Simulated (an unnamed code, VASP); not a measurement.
# CO2: VASP beside the unnamed code

File INCAR:

```
SYSTEM = CO2
ALGO = Normal ; EDIFF = 1E-6
ENCUT = 520 ; GGA = PE
ISIF = 2 ; ISMEAR = 0
LASPH = .TRUE. ; LCHARG = .FALSE.
LREAL = .FALSE. ; LWAVE = .FALSE.
NBANDS = 25 ; NELM = 80
PREC = Accurate ; SIGMA = 0.01
```

The input KPOINTS:

```
k-points
0
G
  8 8 8
  0 0 0
```

Contents of POSCAR:

```
CO2
1.0
   -1.9820894928      1.9820894928      2.9921390174
    1.9820894928     -1.9820894928      2.9921390174
    1.9820894928      1.9820894928     -2.9921390174
C O
2 4
Direct
    0.0000000000      0.0000000000      0.0000000000
    0.7500000000      0.2500000000      0.5000000000
    0.3750000000      0.2893442463      0.4143442463
    0.7106557537      0.1250000000      0.0856557537
    0.8750000000      0.9606557537      0.5856557537
    0.0393442463      0.6250000000      0.9143442463
```

Input for the unnamed code:

```yaml
crystal:
  lattice:
    - [-1.9820894928, 1.9820894928, 2.9921390174]
    - [1.9820894928, -1.9820894928, 2.9921390174]
    - [1.9820894928, 1.9820894928, -2.9921390174]
  atoms:
    - { symbol: C, position: [0.0, 0.0, 0.0] }
    - { symbol: C, position: [0.75, 0.25, 0.5] }
    - { symbol: O, position: [0.375, 0.2893442463, 0.4143442463] }
    - { symbol: O, position: [0.7106557537, 0.125, 0.0856557537] }
    - { symbol: O, position: [0.875, 0.9606557537, 0.5856557537] }
    - { symbol: O, position: [0.0393442463, 0.625, 0.9143442463] }
kpoints:
  mp_grid: { grid: [8, 8, 8] }
hamiltonian:
  xc: pbe
scf:
  occupations: { method: fixed }
  n_extra_bands: 5
output:
  forces: true
  stress: true
  eigenvalues: true
```

Alike in both runs: task single point; functional PBE; k mesh 8 × 8 × 8; no spin polarisation.

|  | VASP | unnamed code |
| --- | --- | --- |
| version | VASP 6.6.1 | unnamed code |
| potentials or method | VASP PAW PBE potentials, release 64 (C, O) | plane waves, PAW |
| plane-wave cutoff (eV) | 520 | 420 |
| occupations | gaussian, width 0.01 eV | fixed |
| valence electrons in the cell | 32 | 32 |

```tsv
	VASP	unnamed code	unnamed code less VASP
gap on the k mesh at the Fermi level (eV)	7.64	7.71	+0.064
pressure (GPa)	1.4	0.0	-1.39
traceless stress, the component that is largest in VASP (GPa)	-0.22	-0.04	+0.171
rms of the force components (eV/Å)	0.036	0.000	-0.0363
```

Atom by atom the forces differ by 0.036 eV/Å (rms over components).

How long it took:

|  | VASP | unnamed code |
| --- | --- | --- |
| wall time | not given | 1.2 s |
| run on | 1 core | 2 threads |
| processor | Intel Xeon 6975P-C (Granite Rapids) | Intel Xeon 6975P-C (Granite Rapids) |
| launch command | `mpirun -np 1 vasp_std > vasp.out` | `dft run input.yaml --threads 2 --pin off --max-ram 3686MiB --backend cpu --events-out ev --progress --plain --runs-dir out` |

Each time is that of a single run on a shared host, so it is rough. A run may also have computed things that aren't shown. The unnamed code was a development build. These times show the scale of the cost.
